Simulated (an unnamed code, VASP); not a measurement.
**MoS2: VASP beside the unnamed code**

INCAR

```
SYSTEM = MoS2
ALGO = Normal
EDIFF = 1E-7
ENCUT = 520
ISIF = 2
ISMEAR = -1
LASPH = .TRUE.
LCHARG = .FALSE.
LREAL = .FALSE.
LWAVE = .FALSE.
NBANDS = 20
NELM = 60
PREC = Accurate
SIGMA = 0.1
```

The input KPOINTS:

```
k-points
0
G
  11 11 11
  0 0 0
```

Contents of POSCAR:

```
MoS2
1.0
    1.6465398797      0.9506303967      6.3504171711
   -1.6465398797      0.9506303967      6.3504171711
    0.0000000000     -1.9012607934      6.3504171711
Mo S
1 2
Direct
    0.0000000000      0.0000000000      0.0000000000
    0.7500000000      0.7500000000      0.7500000000
    0.2500000000      0.2500000000      0.2500000000
```

Input for the unnamed code:

```yaml
crystal:
  lattice:
    - [1.646539879696985, 0.950630396679876, 6.350417171067439]
    - [-1.646539879696985, 0.950630396679876, 6.350417171067439]
    - [0.0, -1.901260793359752, 6.350417171067439]
  atoms:
    - { symbol: Mo, position: [0.0, 0.0, 0.0] }
    - { symbol: S, position: [0.75, 0.75, 0.75] }
    - { symbol: S, position: [0.25, 0.25, 0.25] }
basis:
  ecutwfc: 450.0
kpoints:
  mp_grid:
    grid: [11, 11, 11]
hamiltonian:
  xc: lda
scf:
  occupations:
    method: fermi_dirac
output:
  stress: true
```

Alike in both runs: task single point; functional LDA; k mesh 11 × 11 × 11; no spin polarisation.

|  | VASP | unnamed code |
| --- | --- | --- |
| version | VASP 6.6.1 | unnamed code |
| potentials or method | VASP PAW LDA potentials, release 64 (Mo_sv, S), cutoff 520 eV | plane waves, PAW |
| occupations | fermi-dirac, width 0.1 eV | fermi-dirac |
| valence electrons in the cell | 26 | 26 |

|  | VASP | unnamed code | unnamed code less VASP |
| --- | --- | --- | --- |
| pressure (GPa) | -13.2 | -13.3 | -0.11 |
| traceless stress, the component that is largest in VASP (GPa) | 1.27 | 1.25 | -0.017 |

LDA's correlation is that of Perdew and Zunger in VASP and of Perdew and Wang (1992) in the unnamed code.
